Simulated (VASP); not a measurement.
## Ge14H13: single point with PBEsol

The system is Ge14H13, a wire with vacuum.

```
Ge H
1.0
    13.71787  -13.71787    0.00000
     7.92002    7.92002  -15.84003
     5.67559    5.67559    5.67559
Ge H
28 26
Direct
  0.49963 0.67668 0.04365
  0.50014 0.44101 0.37551
  0.29525 0.55821 0.70889
  0.70412 0.55914 0.70923
  0.49982 0.67691 0.29050
  0.50000 0.44110 0.62501
  0.29566 0.55881 0.95564
  0.70388 0.55873 0.95595
  0.50011 0.32332 0.04313
  0.29590 0.44098 0.37706
  0.70409 0.44159 0.37687
  0.49971 0.55960 0.70809
  0.50004 0.32352 0.28996
  0.29578 0.44109 0.62377
  0.70426 0.44206 0.62362
  0.49978 0.55924 0.95771
  0.39726 0.50001 0.04186
  0.60129 0.61815 0.37598
  0.60280 0.38336 0.70969
  0.39750 0.49985 0.29122
  0.60242 0.61754 0.62362
  0.60146 0.38210 0.95725
  0.60227 0.49994 0.04183
  0.39852 0.61767 0.37577
  0.39755 0.38289 0.70970
  0.60245 0.50037 0.29107
  0.39674 0.61704 0.62339
  0.39872 0.38217 0.95731
  0.43530 0.71500 0.99039
  0.56365 0.71546 0.99023
  0.23003 0.59591 0.65627
  0.76929 0.59706 0.65705
  0.49941 0.75227 0.34306
  0.23010 0.52309 0.01005
  0.29496 0.63388 0.00767
  0.76929 0.52220 0.00901
  0.70509 0.63345 0.01003
  0.49951 0.24804 0.99022
  0.29470 0.36608 0.32415
  0.23042 0.47723 0.32364
  0.70519 0.36663 0.32415
  0.76973 0.47758 0.32353
  0.43558 0.28531 0.34296
  0.56397 0.28456 0.34323
  0.23079 0.40309 0.67656
  0.76944 0.40428 0.67617
  0.66691 0.65551 0.32409
  0.60251 0.30812 0.65633
  0.60211 0.69293 0.67613
  0.66722 0.34498 0.00908
  0.33310 0.65491 0.32257
  0.39803 0.30748 0.65732
  0.39643 0.69237 0.67610
  0.33309 0.34477 0.00918
```

```
Program                : VASP 6.6.1
Task                   : single point
Functional             : PBEsol
Potentials or basis    : VASP PAW PBE potentials, release 64 (Ge_d, H)
Cutoff                 : 520 eV
k mesh                 : 1 × 1 × 3
Occupations            : fermi-dirac, width 0.05 eV
Spin                   : no spin polarisation
Dipole correction      : no
Further INCAR settings : LREAL = Auto; ALGO = Normal; EDIFF = 1e-07; NBANDS = 242
```

| Quantity | Value |
| --- | --- |
| Largest force | 0.031 eV/Å |
| Band gap on the k mesh | 2.48 eV (least direct gap 2.58 eV) |

Forces on the atoms (eV/Å):
```
Ge   0.002  0.000 -0.023
Ge  -0.007 -0.007  0.001
Ge  -0.004  0.008 -0.005
Ge   0.012 -0.009 -0.005
Ge  -0.003  0.008 -0.018
Ge   0.008 -0.003  0.002
Ge   0.000  0.024  0.003
Ge   0.029 -0.001  0.001
Ge  -0.023 -0.001  0.019
Ge  -0.020  0.005  0.004
Ge   0.010 -0.025  0.005
Ge   0.002  0.007  0.008
Ge  -0.004 -0.003  0.025
Ge  -0.014  0.014  0.018
Ge   0.013 -0.011  0.020
Ge   0.001  0.005  0.004
Ge  -0.001 -0.003 -0.008
Ge   0.017 -0.004 -0.011
Ge  -0.016 -0.020  0.000
Ge  -0.008  0.002 -0.002
Ge   0.012  0.003 -0.009
Ge   0.012 -0.011 -0.003
Ge   0.004 -0.003 -0.018
Ge  -0.010  0.019 -0.015
Ge  -0.018  0.004  0.006
Ge   0.004 -0.007  0.009
Ge   0.005  0.013 -0.009
Ge  -0.012  0.015 -0.002
H    0.011 -0.011  0.015
H   -0.013  0.007  0.014
H    0.012 -0.019  0.021
H   -0.018  0.013  0.017
H   -0.013 -0.018  0.021
H    0.010 -0.015 -0.011
H   -0.009 -0.012  0.010
H   -0.011  0.012 -0.013
H   -0.016 -0.017  0.008
H    0.021  0.007 -0.011
H    0.014  0.007 -0.011
H    0.012 -0.011  0.009
H    0.012  0.020 -0.010
H   -0.014  0.015  0.006
H    0.012 -0.012 -0.014
H   -0.007  0.014 -0.015
H    0.011 -0.011 -0.018
H   -0.008  0.016 -0.019
H   -0.017  0.015  0.011
H    0.016  0.017 -0.008
H   -0.020 -0.016  0.010
H   -0.016  0.018 -0.010
H    0.018 -0.009  0.017
H    0.015  0.012 -0.013
H   -0.008 -0.021  0.006
H    0.019 -0.020 -0.013
```

Levels at points of the mesh, in eV from the valence-band top:
| k point | band 206 | band 207 | band 208 | band 209 | band 210 | band 211 | band 212 | band 213 |
| --- | --- | --- | --- | --- | --- | --- | --- | --- |
| (0.00, 0.00, 0.00) | -0.77 | -0.66 | -0.64 | 0.00 | 2.58 | 2.60 | 2.65 | 2.66 |

Run time: 29 min on 4 MPI ranks on Intel(R) Xeon(R) Platinum 8559C (Emerald Rapids), with other jobs on the host, peak memory 1.1 GiB a rank.

Caveat: the PAW data sets were made with another functional, which shifts forces and pressure a little.
